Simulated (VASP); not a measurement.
# SnSe2 in VASP: a series of runs

SnSe2 is run at these levels: PBE+D3(BJ); tasks: single point.

All numbers are computed with VASP 6.6.1; they aren't measurements. Logs are shortened: lines on timing, memory, paths and dates and some standing lists are left out, and cuts for length are marked.

### Step 1. The cell of the first run

The cell holds a slab with vacuum, 3 atoms: a = 3.902 Å, b = 3.902 Å, c = 32.374 Å, α = 90.00°, β = 90.00°, γ = 120.00°.

### Step 2. Single point, PBE+D3(BJ)

File INCAR:

```
PREC     = Accurate       # precision mode
ENCUT    = 400            # plane-wave cutoff, eV
EDIFF    = 1E-6           # SCF threshold, eV
ISMEAR   = 0              # smearing method
SIGMA    = 0.02           # smearing width, eV
LREAL    = F              # projectors in reciprocal space
LASPH    = T              # aspherical terms in the spheres
NELM     = 120            # most SCF steps
ALGO     = Normal         # electronic algorithm
ISIF     = 2              # what is computed and relaxed
LWAVE    = F              # write WAVECAR
LCHARG   = T              # write CHGCAR
LDIPOL   = T            
IDIPOL   = 3            
DIPOL    = 0.5 0.5 0.500
GGA      = PE             # functional
IVDW     = 12             # dispersion correction
LELF     = T              # ELF
LVHAR    = T            
LVACPOTAV= T            
NBANDS   = 20             # bands
GGA_COMPAT= F            
NELMDL   = -8
```

File KPOINTS:

```
regular mesh
0
Gamma
  9 9 1
```

File POSCAR:

```
SnSe2
1.0
    3.9020000000      0.0000000000      0.0000000000
   -1.9510000000      3.3792311256      0.0000000000
    0.0000000000      0.0000000000     32.3737046298
Se Sn
2 1
Direct
    0.6666666667      0.3333333333      0.4518436330
    0.3333333333      0.6666666667      0.5481563670
    0.0000000000      0.0000000000      0.5000000000
```

Potentials or basis: VASP PAW PBE potentials, release 64 (Se, Sn_d).

On the command line:

```console
cat potpaw_PBE.64/Se/POTCAR potpaw_PBE.64/Sn_d/POTCAR > POTCAR
mpirun -np 1 vasp_std > vasp.out
```

OUTCAR:

```text
PREC = Accurate
   ENCUT = 400
   EDIFF = 1E-6
   ISMEAR = 0
   LREAL = F
   LASPH = T
   NELM = 120
   ISIF = 2
   GGA = PE
   IVDW = 12
   NELMDL = -8
 IVDW          = 12

 ion  position               nearest neighbor table
   1  0.667  0.333  0.452-   3 2.74   3 2.74   3 2.74
   2  0.333  0.667  0.548-   3 2.74   3 2.74   3 2.74
   3  0.000  0.000  0.500-   1 2.74   2 2.74   1 2.74   2 2.74   1 2.74   2 2.74

  LATTYP: Found a hexagonal cell.
 ALAT       =     3.9020000000
 C/A-ratio  =     8.2966951896

  Lattice vectors:

 A1 = (   3.9020000000,   0.0000000000,   0.0000000000)
 A2 = (  -1.9510000000,   3.3792311256,   0.0000000000)
 A3 = (   0.0000000000,   0.0000000000,  32.3737046298)

Analysis of symmetry for initial positions (statically):
=====================================================================
 Subroutine PRICEL returns:
 Original cell was already a primitive cell.

 Routine SETGRP: Setting up the symmetry group for a
 hexagonal supercell.

 Subroutine GETGRP returns: Found 12 space group operations
 (whereof 12 operations were pure point group operations)
 out of a pool of 24 trial point group operations.

The static configuration has the point symmetry D_3d.

Analysis of symmetry for dynamics (positions and initial velocities):
=====================================================================
 Subroutine PRICEL returns:
 Original cell was already a primitive cell.

 Routine SETGRP: Setting up the symmetry group for a
 hexagonal supercell.

 Subroutine GETGRP returns: Found 12 space group operations
 (whereof 12 operations were pure point group operations)
 out of a pool of 24 trial point group operations.

The dynamic configuration has the point symmetry D_3d.

 Subroutine INISYM returns: Found 12 space group operations
 (whereof 12 operations are pure point group operations),
 and found     1 'primitive' translations

----------------------------------------------------------------------------------------

                                     Primitive cell

  volume of cell :     426.8719

  direct lattice vectors                    reciprocal lattice vectors
     3.902000000  0.000000000  0.000000000     0.256278831  0.147962652  0.000000000
    -1.951000000  3.379231126  0.000000000     0.000000000  0.295925305  0.000000000
     0.000000000  0.000000000 32.373704630     0.000000000  0.000000000  0.030889267

  length of vectors
     3.902000000  3.902000000 32.373704630     0.295925305  0.295925305  0.030889267

  position of ions in fractional coordinates (direct lattice)
     0.666666667  0.333333333  0.451843633
     0.333333333  0.666666667  0.548156367
     0.000000000  0.000000000  0.500000000

  ion indices of the primitive-cell ions
   primitive index   ion index
                 1           1
                 2           2
                 3           3

----------------------------------------------------------------------------------------

 KPOINTS: regular mesh

Automatic generation of k-mesh.
 Grid dimensions read from file:
 generate k-points for:    9    9    1

 Generating k-lattice:

  Cartesian coordinates                     Fractional coordinates (reciprocal lattice)
     0.028475426  0.016440295  0.000000000     0.111111111 -0.000000000  0.000000000
     0.000000000  0.032880589  0.000000000     0.000000000  0.111111111  0.000000000
     0.000000000  0.000000000  0.030889267     0.000000000  0.000000000  1.000000000

  Length of vectors
     0.032880589  0.032880589  0.030889267

  Shift w.r.t. Gamma in fractional coordinates (k-lattice)
     0.000000000  0.000000000  0.000000000

 Subroutine IBZKPT returns following result:
 ===========================================

 Found     12 irreducible k-points:

 Following reciprocal coordinates:
            Coordinates               Weight
  0.000000  0.000000  0.000000      1.000000
  0.111111  0.000000  0.000000      6.000000
  0.222222  0.000000  0.000000      6.000000
  0.333333  0.000000  0.000000      6.000000
  0.444444  0.000000  0.000000      6.000000
  0.111111  0.111111  0.000000      6.000000
  0.222222  0.111111  0.000000     12.000000
  0.333333  0.111111  0.000000     12.000000
  0.444444  0.111111  0.000000      6.000000
  0.222222  0.222222  0.000000      6.000000
  0.333333  0.222222  0.000000     12.000000
  0.333333  0.333333  0.000000      2.000000
   k-points           NKPTS =     12   k-points in BZ     NKDIM =     12   number of bands    NBANDS=     20
   number of dos      NEDOS =    301   number of ions     NIONS =      3
   total plane-waves  NPLWV = 169344
   dimension x,y,z NGX =    28 NGY =   28 NGZ =  216
   dimension x,y,z NGXF=    56 NGYF=   56 NGZF=  432
   ions per type =               2   1
   NGX,Y,Z   is equivalent  to a cutoff of  11.93, 11.93, 11.09 a.u.
   NGXF,Y,Z  is equivalent  to a cutoff of  23.86, 23.86, 22.18 a.u.
 SYSTEM =  unknown system
   PREC   = accura    normal or accurate (medium, high low for compatibility)
   ISTART =      0    job   : 0-new  1-cont  2-samecut
   ICHARG =      2    charge: 1-file 2-atom 10-const
   ISPIN  =      1    spin polarized calculation?
   LNONCOLLINEAR =      F non collinear calculations
   LSORBIT =      F    spin-orbit coupling
   LASPH  =      T    aspherical Exc in radial PAW
   ENCUT  =  400.0 eV  29.40 Ry    5.42 a.u.   6.36  6.36 52.79*2*pi/ulx,y,z
   NELM   =    120;   NELMIN=  2; NELMDL= -8     # of ELM steps
   EDIFF  = 0.1E-05   stopping-criterion for ELM
   LREAL  =      F    real-space projection
[... 7 lines left out ...]
   TEBEG  =    0.0;   TEEND  =   0.0 temperature during run
   PSTRESS=    0.0 pullay stress
   NELECT =      26.0000    total number of electrons
   NUPDOWN=      -1.0000    fix difference up-down
   EMIN   =  10.00;   EMAX   =-10.00  energy-range for DOS
   EFERMI =   0.00;   METHOD = LEGACY
   ISMEAR =     0;   SIGMA  =   0.02  broadening in eV -4-tet -1-fermi 0-gaus
   EFERMI_NEDOS =   21; number of points for ismear=-14 and -15
   IALGO  =     38    algorithm
   IMIX   =      4    mixing-type and parameters
     AMIX     =   0.40;   BMIX     =  1.00
     AMIX_MAG =   1.60;   BMIX_MAG =  1.00
  volume/ion in A,a.u.               =     142.29       960.22
  Fermi-wavevector in a.u.,A,eV,Ry     =   0.644120  1.217210  5.644928  0.414891
  Thomas-Fermi vector in A             =   1.711344
   LORBIT       =      0    0 simple, 1 ext, 2 COOP (PROOUT), +10 PAW based schemes
   GGA     = PE    functional components
   LHFCALC =     F    Hartree Fock is set to
   AEXX    =    0.0000 exact exchange contribution
   IVDW    =    12    specifies the selected vdW correction
   LEPSILON=     F    determine dielectric tensor
   LRPA    =     F    only Hartree local field effects (RPA)
 non-spin polarized calculation
 Gauss-broadening in eV      SIGMA  =   0.02
  energy-cutoff  :      400.00
  volume of cell :      426.87
 maximum number of plane-waves:      7807
 NGX is ok and might be reduce to    28

 dipolmoment           0.000000      0.000000      0.000000 electrons x Angstroem

 number of electron      26.0000006 magnetization

 dipolmoment           0.000000      0.000000     -0.000000 electrons x Angstroem

 Free energy of the ion-electron system (eV)
  ---------------------------------------------------
  ext. energy  EPLUGINS =         0.00000000
  ---------------------------------------------------
  free energy    TOTEN  =       -11.85283827 eV

  energy without entropy =      -11.85283827  energy(sigma->0) =      -11.85283827

 E-fermi :  -4.2418     XC(G=0):  -2.0889

 val. band max:       -4.3467236239   @ k =   0.1111   0.0000   0.0000
 cond. band min:      -3.3985774839   @ k =   0.4444   0.0000   0.0000
 fundamental gap:      0.9481461400
 Fermi energy:        -4.2417761365

 k-point     1 :       0.0000    0.0000    0.0000
  band No.  band energies     occupation
      1     -25.3821      2.00000
      2     -25.3821      2.00000
      3     -25.3549      2.00000
      4     -25.3439      2.00000
      5     -25.3439      2.00000
      6     -17.5938      2.00000
[... 12 lines left out ...]
     19       1.4526      0.00000
     20       1.8997      0.00000

 k-point     2 :       0.1111    0.0000    0.0000
  band No.  band energies     occupation
      1     -25.3865      2.00000
      2     -25.3788      2.00000
      3     -25.3523      2.00000
      4     -25.3459      2.00000
      5     -25.3433      2.00000
      6     -17.4839      2.00000
[... 12 lines left out ...]
     19       1.6896      0.00000
     20       2.0756      0.00000

 k-point     3 :       0.2222    0.0000    0.0000
  band No.  band energies     occupation
      1     -25.3990      2.00000
      2     -25.3722      2.00000
      3     -25.3525      2.00000
      4     -25.3429      2.00000
      5     -25.3398      2.00000
      6     -17.1701      2.00000
[... 12 lines left out ...]
     19       2.3024      0.00000
     20       2.5673      0.00000

 k-point     4 :       0.3333    0.0000    0.0000
  band No.  band energies     occupation
      1     -25.4143      2.00000
      2     -25.3683      2.00000
      3     -25.3574      2.00000
      4     -25.3337      2.00000
      5     -25.3322      2.00000
      6     -16.7138      2.00000
[... 153 lines left out ...]
 k-point    11 :       0.3333    0.2222    0.0000
  band No.  band energies     occupation
      1     -25.4101      2.00000
      2     -25.3825      2.00000
      3     -25.3502      2.00000
      4     -25.3356      2.00000
      5     -25.3273      2.00000
      6     -16.0838      2.00000
[... 12 lines left out ...]
     19       3.9611      0.00000
     20       4.2327      0.00000

 k-point    12 :       0.3333    0.3333    0.0000
  band No.  band energies     occupation
      1     -25.3970      2.00000
      2     -25.3970      2.00000
      3     -25.3409      2.00000
      4     -25.3409      2.00000
      5     -25.3300      2.00000
      6     -15.8387      2.00000
[... 12 lines left out ...]
     19       4.2793      0.00000
     20       4.2793      0.00000

------------------------ aborting loop because EDIFF is reached ----------------------------------------

 vacuum level on the upper side and lower side of the slab       (xc-potential included)        -0.098        -0.098

 Edisp (eV)   -0.73201

 E8    (eV) :    -0.3420

  FORCE on cell =-STRESS in cart. coord.  units (eV):
  Direction    XX          YY          ZZ          XY          YZ          ZX
  --------------------------------------------------------------------------------------
  -------------------------------------------------------------------------------------
  Total      -0.98589    -0.98589     0.47255    -0.00000     0.00000    -0.00000
  in kB      -3.70036    -3.70036     1.77362    -0.00000     0.00000    -0.00000
  external pressure =       -1.88 kB  Pullay stress =        0.00 kB

 VOLUME and BASIS-vectors are now :
 -----------------------------------------------------------------------------
  energy-cutoff  :      400.00
  volume of cell :      426.87
      direct lattice vectors                 reciprocal lattice vectors
     3.902000000  0.000000000  0.000000000     0.256278831  0.147962652  0.000000000
    -1.951000000  3.379231126  0.000000000     0.000000000  0.295925305  0.000000000
     0.000000000  0.000000000 32.373704630     0.000000000  0.000000000  0.030889267

 POSITION                                       TOTAL-FORCE (eV/Angst)
 -----------------------------------------------------------------------------------
      1.95100      1.12641     14.62785        -0.000000      0.000000     -0.160608
     -0.00000      2.25282     17.74585         0.000000      0.000000      0.160608
      0.00000      0.00000     16.18685         0.000000      0.000000      0.000000
 -----------------------------------------------------------------------------------
    total drift:                                0.000000      0.000000      0.000000

  FREE ENERGIE OF THE ION-ELECTRON SYSTEM (eV)
  ---------------------------------------------------
  free  energy   TOTEN  =       -12.5848516800 eV

  energy  without entropy=      -12.5848516800  energy(sigma->0) =      -12.58485168

 vacuum level on the upper side and lower side of the slab         1.835         1.835
```

Run time: 1.9 min. Hardware: 1 thread of Intel Xeon 8481C, shared host; peak memory 0.41 GiB.

What came out:

```yaml
Free_energy: -12.5849 eV
Largest_force: 0.161 eV/Å
Band_gap_on_the_k_mesh: 0.95 eV (least direct gap 1.19 eV)
Dispersion_energy_per_atom: -0.244 eV
Ionisation_potential_of_the_upper_face: 6.18 eV
```

Forces on the atoms (eV/Å):
```
Se   0.000  0.000 -0.161
Se   0.000  0.000  0.161
Sn   0.000  0.000  0.000
```

Caveat: spin-orbit coupling is left out, which moves the levels of the heavy elements.

(Part 1 of 2 ends here.)
